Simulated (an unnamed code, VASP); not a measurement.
**Two plane-wave programs on ScAl4**

```
Sc Al
1.0
     3.02485    0.00000    0.00000
    -1.51242    2.61959    0.00000
     0.00000    0.00000   22.96706
Sc Al
2 8
Direct
  0.33333 0.66667 0.75000
  0.66667 0.33333 0.25000
  0.33333 0.66667 0.95083
  0.33333 0.66667 0.14568
  0.33333 0.66667 0.35432
  0.33333 0.66667 0.54917
  0.66667 0.33333 0.04917
  0.66667 0.33333 0.45083
  0.66667 0.33333 0.64568
  0.66667 0.33333 0.85432
```

Alike in both runs: functional PBE; k mesh 12 × 12 × 2; occupations gaussian, width 0.1 eV; no spin polarisation.

The unnamed code relaxed the structure, and its values are those at the end. VASP's run is a single point on that final structure, the one shown.

|  | VASP | unnamed code |
| --- | --- | --- |
| version | VASP 6.6.1 | unnamed code |
| potentials or method | VASP PAW PBE potentials, release 64 (Sc_sv, Al) | scalar-relativistic, plane waves, PAW |
| plane-wave cutoff (eV) | 520 | 420 |
| valence electrons in the cell | 46 | 46 |

```csv
,VASP,unnamed code,unnamed code less VASP
gap on the k mesh at the Fermi level (eV),none,none,-
pressure (GPa),0.0,0.0,-0.01
rms of the force components (eV/Å),0.003,0.001,-0.0025
```

A gap of «none» marks a metal or a gap that the smearing closes. With one functional, cell and mesh, what is left measures potentials, basis and numerics.

Cost of the runs:

- unnamed code: 55 s of wall time on 1 thread of an Arm Neoverse V2, started by `dft run input.yaml --threads 1 --pin off --max-ram 2560MiB --backend cpu --events-out ev --progress --plain --runs-dir out`.

Each time is that of a single run on a shared host, so it is rough. The unnamed code's time covers its whole relaxation, of 4 steps. The unnamed code was a development build. These times show the scale of the cost.
